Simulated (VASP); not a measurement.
PtS2: single point with PBE

PtS2:

```
Pt S
1.0
     3.73727    0.00000    0.00000
     0.00000    3.73727    0.00000
     0.00000    0.00000    9.70080
Pt S
2 4
Direct
  0.50000 0.00000 0.00000
  0.00000 0.50000 0.50000
  0.50000 0.50000 0.85417
  0.50000 0.50000 0.64583
  0.50000 0.50000 0.14583
  0.50000 0.50000 0.35417
```

The cell was generated, and may not be a known phase.

```json
{"Program": "VASP 6.6.1", "Task": "single point", "Functional": "PBE", "Potentials or basis": "VASP PAW PBE potentials, release 64 (Pt_sv_GW, S)", "Cutoff": "570 eV", "k mesh": "10 × 10 × 4", "Occupations": "gaussian, width 0.1 eV", "Spin": "no spin polarisation"}
```

```json
{"Pressure": "-0.6 GPa", "Largest force": "0.106 eV/Å", "Band gap on the k mesh": "zero (bands 30 and 31 overlap by 0.79 eV)"}
```

Forces on the atoms (eV/Å):
```
Pt   0.000  0.000  0.000
Pt   0.000  0.000  0.000
S    0.000  0.000 -0.106
S    0.000  0.000  0.106
S    0.000  0.000  0.106
S    0.000  0.000 -0.106
```

Stress tensor (GPa, compression positive):
```
-0.42  0.00  0.00
 0.00 -0.42  0.00
 0.00  0.00 -0.98
```

Levels at points of the mesh, in eV from the Fermi level:
```csv
k point,band 28,band 29,band 30,band 31,band 32,band 33
"(0.00, 0.00, 0.00)",-1.41,-0.33,-0.33,0.74,3.19,3.19
"(0.50, 0.00, 0.00)",-1.05,-0.15,0.06,0.58,1.13,3.07
"(0.50, 0.50, 0.00)",-0.87,-0.87,-0.19,-0.19,0.68,1.36
"(0.00, 0.00, 0.50)",-2.17,0.43,0.43,2.39,2.39,2.55
"(0.50, 0.00, 0.50)",-0.61,-0.55,-0.26,-0.19,2.69,3.22
"(0.50, 0.50, 0.50)",-0.70,-0.48,-0.48,-0.01,-0.01,2.79
```

Run time: 4.9 min on 1 thread of Intel(R) Xeon(R) 6975P-C (Granite Rapids), on a shared host, peak memory 0.45 GiB.

Caveat: spin-orbit coupling is left out, which moves the levels of the heavy elements.
